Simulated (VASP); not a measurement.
# AlAs in VASP: notebook, part 2 of 2

VASP 6.6.1.

## 3. Single point, PBE+D3(BJ) (layers slid over each other)

The input, INCAR:

```
SYSTEM = AlAs
PREC = Accurate ; ENCUT = 400
EDIFF = 1E-6 ; ISMEAR = 0
SIGMA = 0.05 ; LREAL = .False.
LASPH = .True. ; NELM = 120
ALGO = Normal ; ISIF = 2
LWAVE = .False. ; LCHARG = .True.
LDIPOL = .True. ; IDIPOL = 3
DIPOL = 0.5 0.5 0.374 ; GGA = PE
IVDW = 12 ; LELF = .True.
LVHAR = .True. ; LVACPOTAV = .True.
NBANDS = 16 ; GGA_COMPAT = .False.
NELMDL = -8
```

The input, KPOINTS:

```
Automatic mesh
0
Gamma
  9 9 1
  0 0 0
```

The input, POSCAR:

```
AlAs
1.0
    4.0381638297      0.0000000000      0.0000000000
   -2.0190819148      3.4971524611      0.0000000000
    0.0000000000      0.0000000000     18.4172773816
Al As
2 2
Direct
    0.3333333333      0.6666666667      0.2692384215
    0.6666666667      1.3333333333      0.5042698326
    0.6666666667      0.3333333333      0.2443357890
    1.0000000000      1.0000000000      0.4793672000
```

Potentials or basis: VASP PAW PBE potentials, release 64 (Al, As).

On the command line:

```sh
$ cat potpaw_PBE.64/Al/POTCAR potpaw_PBE.64/As/POTCAR > POTCAR
$ mpirun -np 1 vasp_std > vasp.out
```

OUTCAR:

```text
SYSTEM = AlAs
   PREC = Accurate
   ENCUT = 400
   EDIFF = 1E-6
   ISMEAR = 0
   LREAL = .False.
   LASPH = .True.
   NELM = 120
   ISIF = 2
   GGA = PE
   IVDW = 12
   NELMDL = -8
 IVDW          = 12

 ion  position               nearest neighbor table
   1  0.333  0.667  0.269-   3 2.38   3 2.38   3 2.38
   2  0.667  0.333  0.504-   4 2.38   4 2.38   4 2.38
   3  0.667  0.333  0.244-   1 2.38   1 2.38   1 2.38
   4  0.000  0.000  0.479-   2 2.38   2 2.38   2 2.38

[... 420 lines left out ...]
  Direction    XX          YY          ZZ          XY          YZ          ZX
  --------------------------------------------------------------------------------------
  -------------------------------------------------------------------------------------
  Total       0.02170     0.02170    -0.65313     0.00000    -0.00000     0.00000
  in kB       0.13366     0.13366    -4.02335     0.00000    -0.00000     0.00000
  external pressure =       -1.25 kB  Pullay stress =        0.00 kB

 VOLUME and BASIS-vectors are now :
 -----------------------------------------------------------------------------
  energy-cutoff  :      400.00
  volume of cell :      260.09
      direct lattice vectors                 reciprocal lattice vectors
     4.038163830  0.000000000  0.000000000     0.247637303  0.142973464  0.000000000
    -2.019081915  3.497152461  0.000000000     0.000000000  0.285946927  0.000000000
     0.000000000  0.000000000 18.417277382     0.000000000  0.000000000  0.054296842

 POSITION                                       TOTAL-FORCE (eV/Angst)
 -----------------------------------------------------------------------------------
     -0.00000      2.33143      4.95864        -0.000000     -0.000000      0.117419
      2.01908      1.16572      9.28728         0.000000     -0.000000     -0.068461
      2.01908      1.16572      4.50000         0.000000     -0.000000      0.034323
      0.00000      0.00000      8.82864         0.000000      0.000000     -0.083281
 -----------------------------------------------------------------------------------
    total drift:                                0.000000     -0.000000      0.000052

  FREE ENERGIE OF THE ION-ELECTRON SYSTEM (eV)
  ---------------------------------------------------
  free  energy   TOTEN  =       -17.4912757048 eV

  energy  without entropy=      -17.4912757048  energy(sigma->0) =      -17.49127570

 vacuum level on the upper side and lower side of the slab         2.384         3.874
```

stdout:

```text
POSCAR found type information on POSCAR AlAs
 POSCAR found :  2 types and       4 ions
 scaLAPACK will be used
 LDA part: xc-table for (Slater+PW92), standard interpolation
 POSCAR, INCAR and KPOINTS ok, starting setup
 FFT: planning ... GRIDC
 FFT: planning ... GRID_SOFT
 FFT: planning ... GRID
 WAVECAR not read
 entering main loop
 -----------------------------------------------------------------------------
|                                                                             |
|           W    W    AA    RRRRR   N    N  II  N    N   GGGG   !!!           |
|           W    W   A  A   R    R  NN   N  II  NN   N  G    G  !!!           |
|           W    W  A    A  R    R  N N  N  II  N N  N  G       !!!           |
|           W WW W  AAAAAA  RRRRR   N  N N  II  N  N N  G  GGG   !            |
|           WW  WW  A    A  R   R   N   NN  II  N   NN  G    G                |
|           W    W  A    A  R    R  N    N  II  N    N   GGGG   !!!           |
|                                                                             |
|     Did not find any points to average over, which means that no vacuum     |
|     field-free region was found. Please increase the size of  your cell     |
|     in the dimension of the dipole correction to obtain accurate            |
|     workfunction values.                                                    |
|                                                                             |
 -----------------------------------------------------------------------------
```

It took 79 s on 1 thread of Intel Xeon 8481C, shared host; peak memory 0.3 GiB.

Results:

- Free energy: -17.4913 eV
- Largest force: 0.117 eV/Å
- Band gap on the k mesh: 1.18 eV (least direct gap 1.56 eV)
- Dispersion energy per atom: -0.175 eV

Forces on the atoms (eV/Å):
```
Al   0.000  0.000  0.117
Al   0.000  0.000 -0.068
As   0.000  0.000  0.034
As   0.000  0.000 -0.083
```

Caveat: the cell differs from its parent crystal (layers slid over each other).
